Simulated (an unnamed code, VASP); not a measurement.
## Two plane-wave programs on Ba3AlN3

```
Ba Al N
1.0
     6.09821    0.00000    0.00000
     0.00000    6.09821    0.00000
     0.00000    0.00000    6.09821
Ba Al N
3 1 3
Direct
  0.50000 0.00000 0.00000
  0.00000 0.50000 0.00000
  0.00000 0.00000 0.50000
  0.00000 0.00000 0.00000
  0.50000 0.00000 0.50000
  0.50000 0.50000 0.00000
  0.00000 0.50000 0.50000
```

Change from the starting cell: species swapped into the Ca3AsCl3 type (Pm-3m, No. 221).

Alike in both runs: functional PBE; k mesh 4 × 4 × 4; occupations gaussian, width 0.1 eV; collinear spin.

The unnamed code relaxed the structure, and its values are those at the end. VASP's run is a single point on that final structure, the one shown.

|  | VASP | unnamed code |
| --- | --- | --- |
| version | VASP 6.6.1 | unnamed code |
| potentials or method | VASP PAW PBE potentials, release 64 (Ba_sv, Al, N) | scalar-relativistic, plane waves, PAW |
| plane-wave cutoff (eV) | 520 | 420 |
| valence electrons in the cell | 48 | 48 |

|  | VASP | unnamed code | unnamed code less VASP |
| --- | --- | --- | --- |
| gap on the k mesh at the Fermi level (eV) | none | none | - |
| pressure (GPa) | 0.7 | 0.3 | -0.40 |
| net moment per atom (μB) | 0.80 | 0.81 | +0.011 |
| size of the moment on the site where the two differ most (μB) | 1.02 | 1.49 | +0.471 |

Site moments also hang on the region over which each program counts them. A gap of «none» marks a metal or a gap that the smearing closes.

Neither program's run includes spin-orbit coupling.

Cost of the runs:

|  | unnamed code | VASP |
| --- | --- | --- |
| wall time | 94 s | not given |
| run on | 1 thread | 1 core |
| processor | Arm Neoverse V1 | AMD EPYC 9R45 (Zen 5) |
| launch command | `dft run input.yaml --threads 1 --pin off --max-ram 2048MiB --backend cpu --events-out ev --progress --plain --runs-dir out` | `mpirun -np 1 vasp_std > vasp.out` |

Each time is that of a single run on a shared host, so it is rough. The unnamed code's time covers its whole relaxation, of 7 steps. The unnamed code was a development build.
